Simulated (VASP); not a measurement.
# Ta3WO2: single point with PBE

Ta3WO2:

```
Ta W O
1.0
    -4.31300    0.00000    0.00000
     0.00000    0.00000   -4.32744
     0.00000   -8.62601    0.00000
Ta W O
6 2 4
Direct
  0.00000 0.00000 0.75000
  0.00000 0.00000 0.25000
  0.50000 0.00000 0.00000
  0.50000 0.00000 0.50000
  0.50000 0.50000 0.75000
  0.50000 0.50000 0.25000
  0.00000 0.50000 0.50000
  0.00000 0.50000 0.00000
  0.00000 0.00000 0.50000
  0.00000 0.00000 0.00000
  0.50000 0.00000 0.75000
  0.50000 0.00000 0.25000
```

```json
{"Program": "VASP 6.6.1", "Task": "single point", "Functional": "PBE", "Potentials or basis": "VASP PAW PBE potentials, release 64 (Ta_pv, W_sv, O)", "Cutoff": "600 eV", "k mesh": "6 × 6 × 4", "Occupations": "gaussian, width 0.2 eV", "Spin": "no spin polarisation"}
```

```
Pressure               : 0.7 GPa
Band gap on the k mesh : zero (bands 59 and 60 overlap by 1.28 eV)
```

Stress tensor (GPa, compression positive):
```
0.45 0.00 0.00
0.00 0.50 0.00
0.00 0.00 1.06
```

Levels at points of the mesh, in eV from the Fermi level:
| k point | band 57 | band 58 | band 59 | band 60 | band 61 | band 62 |
| --- | --- | --- | --- | --- | --- | --- |
| (0.00, 0.00, 0.00) | -1.11 | -1.01 | -0.15 | 0.57 | 0.98 | 1.06 |
| (0.50, 0.00, 0.00) | -0.15 | 0.23 | 0.23 | 0.35 | 0.57 | 1.12 |
| (0.00, 0.50, 0.00) | -0.77 | -0.34 | -0.33 | -0.33 | -0.17 | 0.79 |
| (0.50, 0.50, 0.00) | -0.33 | -0.31 | -0.31 | -0.17 | 0.78 | 1.37 |
| (0.00, 0.00, 0.50) | -0.44 | -0.44 | 0.94 | 0.94 | 1.20 | 1.20 |
| (0.50, 0.00, 0.50) | -0.82 | -0.82 | 0.37 | 0.37 | 0.81 | 0.81 |
| (0.00, 0.50, 0.50) | -1.21 | -1.21 | -0.16 | -0.16 | 0.44 | 0.44 |
| (0.50, 0.50, 0.50) | -0.70 | -0.70 | 0.51 | 0.51 | 0.53 | 0.53 |

Run time: 11 min on 1 thread of Oxide Virtual Turin-like Processor (shared host), peak memory 0.61 GiB.

Caveat: spin-orbit coupling is left out, which moves the levels of the heavy elements.
